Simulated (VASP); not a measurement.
Here is a VASP 6.6.1 calculation.

INCAR

```
SYSTEM = Si16O30F
ALGO = Normal
EDIFF = 1E-6
ENCUT = 520
GGA = PE
GGA_COMPAT = .FALSE.
ISIF = 2
ISMEAR = -1
IVDW = 12
LASPH = .TRUE.
LCHARG = .TRUE.
LELF = .TRUE.
LREAL = Auto
LVHAR = .TRUE.
LWAVE = .FALSE.
NBANDS = 154
NELECT = 252.0
NELM = 120
PREC = Accurate
SIGMA = 0.05
```

The input KPOINTS:

```
k-points
0
G
  1 1 1
  0 0 0
```

File POSCAR:

```
Si16O30F
1.0
    0.0548780000      6.1861500000      6.1928800000
    0.0548780000     -6.1861500000      6.1928800000
    7.1366000000      0.0000000000      0.0000000000
Si O F
16 30 1
Direct
    0.1627927918      0.8912550825      0.6531919907
    0.3692943510      0.0459362041      0.1024798892
    0.3360994389      0.6057894723      0.8515751227
    0.1493899886      0.4393535362      0.3859567487
    0.3650938174      0.1708293718      0.5107728620
    0.5764129464      0.3843750876      0.7398165617
    0.1523354305      0.3129474428      0.9837365421
    0.9271252743      0.1043708955      0.7725299937
    0.6675458828      0.3965067066      0.1554252616
    0.8576303713      0.5662562533      0.6142884497
    0.8353749616      0.1079181427      0.3541200237
    0.6625253830      0.8969403260      0.8725098283
    0.8365957773      0.7005609252      0.0070083674
    0.0715594952      0.8874980030      0.2396579383
    0.6366281708      0.8363706601      0.5234968711
    0.4328357346      0.6152238112      0.2706335774
    0.7583163558      0.2570701849      0.2555310116
    0.5089574219     -0.0359873337     -0.0092102195
   -0.0158979508      0.7514428023      0.1335467547
    0.5069899058      0.7546428079      0.3802823641
    0.5898011042      0.3386979140      0.9612787365
    0.4188169247      0.1277450949      0.2974043339
    0.9101908524      0.1545515614      0.5539893038
    0.0953174177      0.3597067390      0.1921674445
    0.2480770672      0.0504522116      0.6102456786
    0.2401196810      0.9154925705      0.1486607503
    0.2129050948      0.4697540234      0.8841773440
    0.2590155843      0.5854845513      0.3426580615
    0.2865684521      0.1832888679      0.9809681319
    0.0278290550      0.9468489624      0.7969732954
    0.2462165443      0.3166435466      0.5032629493
    0.4712052704      0.5390523158      0.7152547550
    0.2597515888      0.7539806327      0.7508599898
    0.0019488506      0.4983833050      0.4995633456
    0.5057286501      0.2408422507      0.6314352328
    1.0037666877      0.2506776097      0.8737986725
    0.0865290986      0.8350211333      0.4587609179
    0.9162124657      0.6357207221      0.8121230012
    0.4209778676      0.6525034529      0.0450313163
    0.7742560602      0.5438340691      0.1120422680
    0.7440382336      0.4216026314      0.6562190624
    0.7223561936      0.9655287646      0.3831917509
    0.7642501892      0.0600267223      0.8668297693
    0.7692201641      0.6959156047      0.4976733009
    0.5299704267      0.4553029841      0.2938885696
    0.9774008953      0.0487362170      0.2210697878
    0.4974360528      0.9662971376     -0.4147253244
```

Potentials or basis: VASP PAW PBE potentials, release 64 (Si, O, F).

Command:

```sh
$ cat potpaw_PBE.64/Si/POTCAR potpaw_PBE.64/O/POTCAR potpaw_PBE.64/F/POTCAR > POTCAR
$ mpirun -np 1 vasp_gam > vasp.out
```

(1) Estimate the largest force.

(2) Estimate the dispersion energy per atom.

Answers

(1) 0.139 eV/Å.

(2) -0.160 eV.

Caveat: the k points lie up to 0.88 Å⁻¹ apart, too coarse for converged energies, forces and pressures; the cell carries a net charge on a neutralising background, which shifts energy and pressure.

The PBE+D3(BJ) single point behind this (47 atoms in its input) took 2.8 min of wall time on one MPI rank of Intel Xeon 8481C. The host was shared with other jobs, which can slow a run.
